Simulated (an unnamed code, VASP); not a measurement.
# GaN: VASP beside the unnamed code

File POSCAR:

```
GaN
1.0
    0.0000000000      2.2030272149      2.2030272149
    2.2030272149      0.0000000000      2.2030272149
    2.2030272149      2.2030272149      0.0000000000
Ga N
1 1
Direct
    0.0000000000      0.0000000000      0.0000000000
    0.7500000000      0.7500000000      0.7500000000
```

INCAR.step1

```
PREC = Accurate
ENCUT = 1460
ISMEAR = 0
SIGMA = 0.02
LREAL = False
LASPH = True
NELM = 120
NBANDS = 16
GGA = PE
ALGO = Normal
EDIFF = 1E-5
LWAVE = True
LCHARG = False
GGA_COMPAT = False
```

Contents of INCAR.step2:

```
PREC = Accurate
ENCUT = 1460
EDIFF = 1E-6
ISMEAR = 0
SIGMA = 0.02
LREAL = False
LASPH = True
NELM = 120
ALGO = Normal
ISIF = 2
LWAVE = False
LCHARG = False
METAGGA = R2SCAN
LMIXTAU = True
NBANDS = 16
ISTART = 1
GGA_COMPAT = False
```

KPOINTS

```
regular mesh
0
Gamma
  10 10 10
```

Input for the unnamed code:

```yaml
crystal:
  lattice:
    - [0.0, 2.2030272166, 2.2030272166]
    - [2.2030272166, 0.0, 2.2030272166]
    - [2.2030272166, 2.2030272166, 0.0]
  atoms:
    - { symbol: Ga, position: [0.0, 0.0, 0.0] }
    - { symbol: "N", position: [0.75, 0.75, 0.75] }
basis:
  ecutwfc: 500
kpoints:
  mp_grid: { grid: [10, 10, 10] }
hamiltonian:
  xc: r2scan
scf:
  occupations: { method: gaussian, width: 0.02 }
output:
  forces: true
  stress: true
  eigenvalues: true
```

Alike in both runs: task single point; functional r2SCAN; k mesh 10 × 10 × 10; occupations gaussian, width 0.02 eV; no spin polarisation.

```csv
,VASP,unnamed code
version,VASP 6.6.1,unnamed code
potentials or method,"VASP PAW PBE potentials, release 64 (Ga_d, N_h)","scalar-relativistic, plane waves, PAW"
plane-wave cutoff (eV),1460,500
valence electrons in the cell,18,18
```

|  | VASP | unnamed code | unnamed code less VASP |
| --- | --- | --- | --- |
| gap on the k mesh at the Fermi level (eV) | 2.57 | 2.58 | +0.013 |
| least direct gap on the mesh (eV) | 2.57 | 2.58 | +0.013 |
| pressure (GPa) | 15.0 | 13.9 | -1.14 |

VASP's potentials were made for PBE, not for r2SCAN.

Time and hardware:

- unnamed code: 2.8 s of wall time on 1 thread of an Arm Neoverse V2, started by `dft run input.yaml --threads 1 --pin off --max-ram 2560MiB --backend cpu --events-out ev --progress --plain --runs-dir out`.

Each run was timed once on a shared host, so it is rough. A run may also have computed things that aren't shown. The unnamed code was a development build.
